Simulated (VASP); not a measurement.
Write the native input for VASP 6.6.1 that does the following.

* Task: single point
* Functional: PBEsol
* Potentials or basis: VASP PAW PBE potentials, release 64 (Mg, Se)
* Cutoff: 600 eV
* k mesh: 6 × 4 × 6
* Occupations: gaussian, width 0.02 eV
* Spin: no spin polarisation
* Dipole correction: no
* Further INCAR settings: ALGO = Normal; EDIFF = 1e-06; NBANDS = 16

The structure of MgSe (hm.eB) lies in POSCAR:

```
MgSe
1.0
    4.1052222579      0.0000000000      0.0000000000
    0.0000000000      5.8056610184      0.0000000000
    0.0000000000      0.0000000000      4.2737238490
Mg Se
2 2
Direct
    0.0000000000      0.0000000000      0.0000000000
    0.5000000000      0.5000000000      0.4999899000
    0.5000000000      0.2500000000      0.0000000000
    0.0000000000      0.7500000000      0.4999899000
```

The input as run:

INCAR

```
SYSTEM = MgSe
PREC = Accurate ; ENCUT = 600
EDIFF = 1E-6 ; ISMEAR = 0
SIGMA = 0.02 ; LREAL = .FALSE.
LASPH = .TRUE. ; NELM = 120
ALGO = Normal ; ISIF = 2
LWAVE = .FALSE. ; LCHARG = .TRUE.
GGA = PS ; LELF = .TRUE.
LVHAR = .TRUE. ; NBANDS = 16
GGA_COMPAT = .FALSE.
```

KPOINTS

```
Automatic mesh
0
G
  6 4 6
  0 0 0
```

Potentials or basis: VASP PAW PBE potentials, release 64 (Mg, Se).

Command:

```bash
$ cat potpaw_PBE.64/Mg/POTCAR potpaw_PBE.64/Se/POTCAR > POTCAR
$ mpirun -np 1 vasp_std > vasp.out
```

It gave:

The pressure is 1.4 GPa, the largest force is 0.268 eV/Å and the band gap on the k mesh is 2.58 eV.

Caveat: the PAW data sets were made with another functional, which shifts forces and pressure a little.

It took 2.8 min on 1 thread of AMD EPYC 7R13, with other jobs on the host, peak memory 0.26 GiB.
